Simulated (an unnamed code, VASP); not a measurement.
## BiTe2: VASP beside the unnamed code

File INCAR:

```
ALGO = Normal ; DIPOL = 0.5 0.5 0.500
EDIFF = 1E-6 ; ENCUT = 520
IDIPOL = 3 ; ISIF = 2
ISMEAR = 0 ; LASPH = T
LCHARG = F ; LDIPOL = T
LREAL = F ; LWAVE = F
NBANDS = 36 ; NELM = 100
PREC = Accurate ; SIGMA = 0.05
```

The input KPOINTS:

```
k-points
0
Gamma
  9 9 1
```

File POSCAR:

```
BiTe2
1.0
    4.3808388080      0.0000000000      0.0000000000
   -2.1904194040      3.7939176976      0.0000000000
    0.0000000000      0.0000000000     25.1077656495
Te Bi
4 2
Direct
    0.6666666667      0.3333333333      0.2987123627
    0.3333333333      0.6666666667      0.4476575435
    0.6666666667      0.3333333333      0.5523424565
    0.3333333333      0.6666666667      0.7012876373
    0.0000000000      0.0000000000      0.3790161249
    0.0000000000      0.0000000000      0.6209838751
```

Input for the unnamed code:

```yaml
crystal:
  lattice:
    - [4.380838808, 0.0, 0.0]
    - [-2.190419404, 3.7939176976, 0.0]
    - [0.0, 0.0, 25.1077656495]
  atoms:
    - { symbol: Te, position: [0.6666666667, 0.3333333333, 0.2987123627] }
    - { symbol: Bi, position: [0.0, 0.0, 0.3790161249] }
    - { symbol: Te, position: [0.3333333333, 0.6666666667, 0.4476575435] }
    - { symbol: Te, position: [0.6666666667, 0.3333333333, 0.5523424565] }
    - { symbol: Bi, position: [0.0, 0.0, 0.6209838751] }
    - { symbol: Te, position: [0.3333333333, 0.6666666667, 0.7012876373] }
basis:
  ecutwfc: 420
kpoints:
  mp_grid: { grid: [9, 9, 1] }
hamiltonian:
  xc: lda
scf:
  occupations: { method: gaussian, width: 0.05 }
output:
  forces: true
  stress: true
  eigenvalues: true
  write_density: true
  write_potential: true
  elf: true
  volumetric_format: npy
efield:
  axis: 3
  dipole_correction: true
  ramp_width: 0.04
```

Alike in both runs: task single point; functional LDA; k mesh 9 × 9 × 1; occupations gaussian, width 0.05 eV; no spin polarisation.

|  | VASP | unnamed code |
| --- | --- | --- |
| version | VASP 6.6.1 | unnamed code |
| potentials or method | VASP PAW LDA potentials, release 64 (Te, Bi_d) | scalar-relativistic, plane waves, PAW |
| plane-wave cutoff (eV) | 520 | 420 |
| valence electrons in the cell | 54 | 94 |

VASP gave:

| Quantity | Value |
| --- | --- |
| gap on the k mesh at the Fermi level (eV) | none |
| rms of the force components (eV/Å) | 0.484 |

Q: Estimate the unnamed code's values.

A: gap on the k mesh at the Fermi level (eV): none; rms of the force components (eV/Å): 0.474.

LDA's correlation is that of Perdew and Zunger in VASP and of Perdew and Wang (1992) in the unnamed code. A gap of «none» marks a metal or a gap that the smearing closes. VASP's potentials hold 54 valence electrons a cell and the unnamed code's 94, so a difference there can come from the potentials and not from the codes. The unnamed code's warnings: xc potential rough in thin density.

Neither program's run includes spin-orbit coupling.

Time and hardware:

- unnamed code: 58 s of wall time on 1 thread of an AMD EPYC 7R43 (Zen 3), started by `dft run input.yaml --threads 1 --pin off --max-ram 2560MiB --backend cpu --events-out ev --progress --plain --runs-dir out`.

Each time is that of a single run on a shared host, so it is rough. A time includes anything else that the run computed. The unnamed code was a development build.
